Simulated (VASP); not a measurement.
# MgF2 (P4_2/mnm) in VASP: single point with PBEsol

Aim: the single point of MgF2 with PBEsol.

Everything below comes from runs of VASP 6.6.1. Logs are shortened: lines on timing, memory, paths and dates and some standing lists are left out, and cuts for length are marked.

**1. The cell of the first run**

The structure is tetragonal, space group P4_2/mnm (No. 136). Conventional cell: a = 4.640 Å, b = 4.640 Å, c = 3.063 Å, α = 90.00°, β = 90.00°, γ = 90.00°. Within 2.6 Å of Mg (site symmetry mmm) lie 6 F at 1.99 to 2.00 Å. F (site symmetry m2m) has 3 Mg at 1.99 to 2.00 Å and 1 F at 2.58 Å within 2.6 Å.

**2. Single point, PBEsol**

Input file INCAR:

```
SYSTEM = MgF2
ALGO = Normal
EDIFF = 1E-6
ENCUT = 600
GGA = PS
GGA_COMPAT = .FALSE.
ISIF = 2
ISMEAR = 0
LASPH = .TRUE.
LCHARG = .TRUE.
LELF = .TRUE.
LREAL = .FALSE.
LVHAR = .TRUE.
LWAVE = .FALSE.
NBANDS = 25
NELM = 120
PREC = Accurate
SIGMA = 0.02
```

Input file KPOINTS:

```
k-points
0
G
  6 6 8
  0 0 0
```

Input file POSCAR:

```
MgF2
1.0
    4.6397402568      0.0000000000      0.0000000000
    0.0000000000      4.6397402568      0.0000000000
    0.0000000000      0.0000000000      3.0634205406
Mg F
2 4
Direct
    0.0000000000      0.0000000000      0.0000000000
    0.5000000000      0.5000000000      0.5000000000
    0.3034002718      0.3034002718      0.0000000000
    0.6965997282      0.6965997282      0.0000000000
    0.1965997282      0.8034002718      0.5000000000
    0.8034002718      0.1965997282      0.5000000000
```

Potentials or basis: VASP PAW PBE potentials, release 64 (Mg, F).

Command:

```
cat potpaw_PBE.64/Mg/POTCAR potpaw_PBE.64/F/POTCAR > POTCAR
mpirun -np 1 vasp_std > vasp.out
```

OUTCAR:

```text
SYSTEM = MgF2
   EDIFF = 1E-6
   ENCUT = 600
   GGA = PS
   ISIF = 2
   ISMEAR = 0
   LASPH = .TRUE.
   LREAL = .FALSE.
   NELM = 120
   PREC = Accurate

 ion  position               nearest neighbor table
   1  0.000  0.000  0.000-   3 1.99   4 1.99   5 2.00   6 2.00   5 2.00   6 2.00   2 3.62   2 3.62
                             2 3.62   2 3.62   2 3.62   2 3.62   2 3.62   2 3.62
   2  0.500  0.500  0.500-   5 1.99   6 1.99   3 2.00   4 2.00   3 2.00   4 2.00   1 3.62   1 3.62
                             1 3.62   1 3.62   1 3.62   1 3.62   1 3.62   1 3.62
   3  0.303  0.303  0.000-   1 1.99   2 2.00   2 2.00
   4  0.697  0.697  0.000-   1 1.99   2 2.00   2 2.00
   5  0.197  0.803  0.500-   2 1.99   1 2.00   1 2.00
   6  0.803  0.197  0.500-   2 1.99   1 2.00   1 2.00

  LATTYP: Found a simple tetragonal cell.
 ALAT       =     4.6397402568
 C/A-ratio  =     0.6602569047

  Lattice vectors:

 A1 = (   4.6397402568,   0.0000000000,   0.0000000000)
 A2 = (   0.0000000000,   4.6397402568,   0.0000000000)
 A3 = (   0.0000000000,   0.0000000000,   3.0634205406)

Analysis of symmetry for initial positions (statically):
=====================================================================
 Subroutine PRICEL returns:
 Original cell was already a primitive cell.

 Routine SETGRP: Setting up the symmetry group for a
 simple tetragonal supercell.

 Subroutine GETGRP returns: Found 16 space group operations
 (whereof  8 operations were pure point group operations)
 out of a pool of 16 trial point group operations.

The static configuration has the point symmetry D_2h.
 The point group associated with its full space group is D_4h.

Analysis of symmetry for dynamics (positions and initial velocities):
=====================================================================
 Subroutine PRICEL returns:
 Original cell was already a primitive cell.

 Routine SETGRP: Setting up the symmetry group for a
 simple tetragonal supercell.

 Subroutine GETGRP returns: Found 16 space group operations
 (whereof  8 operations were pure point group operations)
 out of a pool of 16 trial point group operations.

The dynamic configuration has the point symmetry D_2h.
 The point group associated with its full space group is D_4h.

 Subroutine INISYM returns: Found 16 space group operations
 (whereof  8 operations are pure point group operations),
 and found     1 'primitive' translations

----------------------------------------------------------------------------------------

                                     Primitive cell

  volume of cell :      65.9468

  direct lattice vectors                    reciprocal lattice vectors
     4.639740257  0.000000000  0.000000000     0.215529307  0.000000000  0.000000000
     0.000000000  4.639740257  0.000000000     0.000000000  0.215529307  0.000000000
     0.000000000  0.000000000  3.063420541     0.000000000  0.000000000  0.326432492

  length of vectors
     4.639740257  4.639740257  3.063420541     0.215529307  0.215529307  0.326432492

  position of ions in fractional coordinates (direct lattice)
     0.000000000  0.000000000  0.000000000
     0.500000000  0.500000000  0.500000000
     0.303400272  0.303400272  0.000000000
     0.696599728  0.696599728  0.000000000
     0.196599728  0.803400272  0.500000000
     0.803400272  0.196599728  0.500000000

  ion indices of the primitive-cell ions
   primitive index   ion index
                 1           1
                 2           2
                 3           3
                 4           4
                 5           5
                 6           6

----------------------------------------------------------------------------------------

 KPOINTS: k-points

Automatic generation of k-mesh.
 Grid dimensions read from file:
 generate k-points for:    6    6    8

 Generating k-lattice:

  Cartesian coordinates                     Fractional coordinates (reciprocal lattice)
     0.035921551  0.000000000  0.000000000     0.166666667  0.000000000  0.000000000
     0.000000000  0.035921551  0.000000000     0.000000000  0.166666667  0.000000000
     0.000000000  0.000000000  0.040804061     0.000000000  0.000000000  0.125000000

  Length of vectors
     0.035921551  0.035921551  0.040804061

  Shift w.r.t. Gamma in fractional coordinates (k-lattice)
     0.000000000  0.000000000  0.000000000

 Subroutine IBZKPT returns following result:
 ===========================================

 Found     50 irreducible k-points:

 Following reciprocal coordinates:
            Coordinates               Weight
  0.000000  0.000000  0.000000      1.000000
  0.166667  0.000000  0.000000      4.000000
  0.333333  0.000000  0.000000      4.000000
  0.500000  0.000000  0.000000      2.000000
  0.166667  0.166667  0.000000      4.000000
  0.333333  0.166667  0.000000      8.000000
[... 16 lines left out ...]
  0.333333  0.000000  0.250000      8.000000
  0.500000  0.000000  0.250000      4.000000
 [... further k-points ...]
   k-points           NKPTS =     50   k-points in BZ     NKDIM =     50   number of bands    NBANDS=     25
   number of dos      NEDOS =    301   number of ions     NIONS =      6
   total plane-waves  NPLWV =  38400
   dimension x,y,z NGX =    40 NGY =   40 NGZ =   24
   dimension x,y,z NGXF=    80 NGYF=   80 NGZF=   48
   ions per type =               2   4
   NGX,Y,Z   is equivalent  to a cutoff of  14.33, 14.33, 13.02 a.u.
   NGXF,Y,Z  is equivalent  to a cutoff of  28.66, 28.66, 26.05 a.u.
 SYSTEM =  MgF2
   PREC   = accura    normal or accurate (medium, high low for compatibility)
   ISTART =      0    job   : 0-new  1-cont  2-samecut
   ICHARG =      2    charge: 1-file 2-atom 10-const
   ISPIN  =      1    spin polarized calculation?
   LNONCOLLINEAR =      F non collinear calculations
   LSORBIT =      F    spin-orbit coupling
   LASPH  =      T    aspherical Exc in radial PAW
   ENCUT  =  600.0 eV  44.10 Ry    6.64 a.u.   9.27  9.27  6.12*2*pi/ulx,y,z
   NELM   =    120;   NELMIN=  2; NELMDL= -5     # of ELM steps
   EDIFF  = 0.1E-05   stopping-criterion for ELM
   LREAL  =      F    real-space projection
   EDIFFG = 0.1E-04   stopping-criterion for IOM
   NSW    =      0    number of steps for IOM
   IBRION =     -1    ionic relax: 0-MD 1-quasi-New 2-CG
   NFREE  =      0    steps in history (QN), initial steepest desc. (CG)
   ISIF   =      2    stress and relaxation
   ISYM   =      2    0-nonsym 1-usesym 2-fastsym
   POTIM  = 0.5000    time-step for ionic-motion
   TEBEG  =    0.0;   TEEND  =   0.0 temperature during run
   PSTRESS=    0.0 pullay stress
   NELECT =      32.0000    total number of electrons
   NUPDOWN=      -1.0000    fix difference up-down
   EMIN   =  10.00;   EMAX   =-10.00  energy-range for DOS
   EFERMI =   0.00;   METHOD = LEGACY
   ISMEAR =     0;   SIGMA  =   0.02  broadening in eV -4-tet -1-fermi 0-gaus
   EFERMI_NEDOS =   21; number of points for ismear=-14 and -15
   IALGO  =     38    algorithm
   IMIX   =      4    mixing-type and parameters
     AMIX     =   0.40;   BMIX     =  1.00
     AMIX_MAG =   1.60;   BMIX_MAG =  1.00
  volume/ion in A,a.u.               =      10.99        74.17
  Fermi-wavevector in a.u.,A,eV,Ry     =   1.286452  2.431041 22.517072  1.654958
  Thomas-Fermi vector in A             =   2.418525
   LORBIT       =      0    0 simple, 1 ext, 2 COOP (PROOUT), +10 PAW based schemes
   GGA     = PS    functional components
   LHFCALC =     F    Hartree Fock is set to
   AEXX    =    0.0000 exact exchange contribution
   IVDW    =     0    specifies the selected vdW correction
   LEPSILON=     F    determine dielectric tensor
   LRPA    =     F    only Hartree local field effects (RPA)
 non-spin polarized calculation
 Gauss-broadening in eV      SIGMA  =   0.02
  energy-cutoff  :      600.00
  volume of cell :       65.95
 maximum number of plane-waves:      2224
 NGX is ok and might be reduce to    40

 number of electron      32.0000021 magnetization

 Free energy of the ion-electron system (eV)
  ---------------------------------------------------
  ext. energy  EPLUGINS =         0.00000000
  ---------------------------------------------------
  free energy    TOTEN  =       -32.60993987 eV

  energy without entropy =      -32.60993987  energy(sigma->0) =      -32.60993987

 E-fermi :  -1.2162     XC(G=0):  -9.9401

 val. band max:       -1.3677781846   @ k =   0.0000   0.0000   0.0000
 cond. band min:       5.4900140807   @ k =   0.0000   0.0000   0.0000
 fundamental gap:      6.8577922653
 Fermi energy:        -1.2162109037

 k-point     1 :       0.0000    0.0000    0.0000
  band No.  band energies     occupation
      1     -21.9795      2.00000
      2     -21.1729      2.00000
      3     -21.1729      2.00000
      4     -21.0851      2.00000
      5      -5.4589      2.00000
      6      -3.8639      2.00000
[... 17 lines left out ...]
     24      16.8290      0.00000
     25      16.8290      0.00000

 k-point     2 :       0.1667    0.0000    0.0000
  band No.  band energies     occupation
      1     -21.9349      2.00000
      2     -21.2619      2.00000
      3     -21.1606      2.00000
      4     -21.0593      2.00000
      5      -5.3559      2.00000
      6      -3.8292      2.00000
[... 17 lines left out ...]
     24      16.5668      0.00000
     25      16.9426      0.00000

 k-point     3 :       0.3333    0.0000    0.0000
  band No.  band energies     occupation
      1     -21.8099      2.00000
      2     -21.4330      2.00000
      3     -21.1279      2.00000
      4     -21.0582      2.00000
      5      -5.0830      2.00000
      6      -4.2768      2.00000
[... 552 lines left out ...]
 k-point    23 :       0.3333    0.0000    0.2500
  band No.  band energies     occupation
      1     -21.6425      2.00000
      2     -21.3502      2.00000
      3     -21.1122      2.00000
      4     -21.0834      2.00000
      5      -4.7914      2.00000
      6      -4.1522      2.00000
[... 17 lines left out ...]
     24      15.0592      0.00000
     25      15.5612      0.00000

 k-point    24 :       0.5000    0.0000    0.2500
  band No.  band energies     occupation
      1     -21.5013      2.00000
      2     -21.5013      2.00000
      3     -21.0942      2.00000
      4     -21.0942      2.00000
      5      -4.4817      2.00000
      6      -4.4817      2.00000
[... 17 lines left out ...]
     24      14.5245      0.00000
     25      16.0880      0.00000

 [... further k-points ...]

------------------------ aborting loop because EDIFF is reached ----------------------------------------

  FORCE on cell =-STRESS in cart. coord.  units (eV):
  Direction    XX          YY          ZZ          XY          YZ          ZX
  --------------------------------------------------------------------------------------
  -------------------------------------------------------------------------------------
  Total       -0.4126299     -0.4126299     -0.4510397     -0.0000000      0.0000000      0.0000000
  in kB      -10.0248381    -10.0248381    -10.9580025     -0.0000000      0.0000000      0.0000000
  external PRESSURE =     -10.3358929 kB  Pullay stress =       0.0000000 kB

 VOLUME and BASIS-vectors are now :
 -----------------------------------------------------------------------------
  energy-cutoff  :      600.00
  volume of cell :       65.95
      direct lattice vectors                 reciprocal lattice vectors
     4.639740257  0.000000000  0.000000000     0.215529307  0.000000000  0.000000000
     0.000000000  4.639740257  0.000000000     0.000000000  0.215529307  0.000000000
     0.000000000  0.000000000  3.063420541     0.000000000  0.000000000  0.326432492

 POSITION                                       TOTAL-FORCE (eV/Angst)
 -----------------------------------------------------------------------------------
      0.00000      0.00000      0.00000        -0.000000      0.000000     -0.000000
      2.31987      2.31987      1.53171        -0.000000      0.000000     -0.000000
      1.40770      1.40770      0.00000         0.001651      0.001651      0.000000
      3.23204      3.23204      0.00000        -0.001651     -0.001651     -0.000000
      0.91217      3.72757      1.53171        -0.001651      0.001651      0.000000
      3.72757      0.91217      1.53171         0.001651     -0.001651     -0.000000
 -----------------------------------------------------------------------------------
    total drift:                                0.000000      0.000000      0.000000

  FREE ENERGIE OF THE ION-ELECTRON SYSTEM (eV)
  ---------------------------------------------------
  free  energy   TOTEN  =       -32.6099398747 eV

  energy  without entropy=      -32.6099398747  energy(sigma->0) =      -32.60993987
```

Run time: 61 s. Hardware: 1 thread of AMD EPYC 7R43 (Zen 3), shared host; peak memory 0.2 GiB.

Results:

```yaml
Free_energy: -32.6099 eV
Pressure: -1.0 GPa
Band_gap_on_the_k_mesh: 6.86 eV
```

Forces on the atoms (eV/Å):
```
Mg   0.000  0.000  0.000
Mg   0.000  0.000  0.000
F    0.002  0.002  0.000
F   -0.002 -0.002  0.000
F   -0.002  0.002  0.000
F    0.002 -0.002  0.000
```

Caveat: the PAW data sets were made with another functional, which shifts forces and pressure a little. A k mesh can miss the band edges.
